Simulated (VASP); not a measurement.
Input of a VASP 6.6.1 run:

The input POSCAR:

```
Ru
1.0
   14.0000000000      0.0000000000      0.0000000000
    0.0000000000     14.4000000000      0.0000000000
    0.0000000000      0.0000000000     14.8000000000
Ru
1
Direct
    0.5000000000      0.5000000000      0.5000000000
```

INCAR.step1

```
PREC     = Accurate       # precision mode
ENCUT    = 520            # plane-wave cutoff, eV
EDIFF    = 1E-5           # SCF threshold, eV
ISMEAR   = -1             # smearing method
SIGMA    = 0.01           # smearing width, eV
LREAL    = F              # projectors in reciprocal space
LASPH    = T              # aspherical terms in the spheres
NELM     = 150            # most SCF steps
ALGO     = Normal         # electronic algorithm
ISIF     = 2              # what is computed and relaxed
LWAVE    = T              # write WAVECAR
LCHARG   = F              # write CHGCAR
ISPIN    = 2              # spin polarisation
MAGMOM   = 4              # initial moments
LORBIT   = 11             # projections on sites
LMAXMIX  = 4              # l up to which the mixer works
GGA      = PE             # functional
ISYM     = 0            
NBANDS   = 17             # bands
```

INCAR.step2

```
PREC     = Accurate       # precision mode
ENCUT    = 520            # plane-wave cutoff, eV
EDIFF    = 1E-6           # SCF threshold, eV
ISMEAR   = -1             # smearing method
SIGMA    = 0.01           # smearing width, eV
LREAL    = F              # projectors in reciprocal space
LASPH    = T              # aspherical terms in the spheres
NELM     = 150            # most SCF steps
ALGO     = Normal         # electronic algorithm
ISIF     = 2              # what is computed and relaxed
LWAVE    = F              # write WAVECAR
LCHARG   = F              # write CHGCAR
ISPIN    = 2              # spin polarisation
MAGMOM   = 4              # initial moments
LORBIT   = 11             # projections on sites
LMAXMIX  = 4              # l up to which the mixer works
GGA      = PE             # functional
LHFCALC  = T              # exact exchange
AEXX     = 0.25           # exact-exchange fraction
PRECFOCK = Normal       
ISTART   = 1            
ISYM     = 0            
NBANDS   = 17             # bands
```

KPOINTS

```
regular mesh
0
Gamma
  1 1 1
```

Potentials or basis: VASP PAW PBE potentials, release 64 (Ru_pv).

Command:

```sh
$ cat potpaw_PBE.64/Ru_pv/POTCAR > POTCAR
$ cp INCAR.step1 INCAR
$ mpirun -np 1 vasp_gam > vasp.out
$ cp INCAR.step2 INCAR
$ mpirun -np 1 vasp_gam > vasp.out
```

What does it give for the site moments?

Ru +2.91 μB.

What does it give for the pressure?

0.0 GPa.

Caveat: the PAW data sets were made with another functional, which shifts forces and pressure a little.

Time and hardware: the PBE0 single point behind this took 31 min (wall time) on one MPI rank of Intel Xeon Platinum 8488C (Sapphire Rapids). The host was shared with other jobs, which can slow a run.
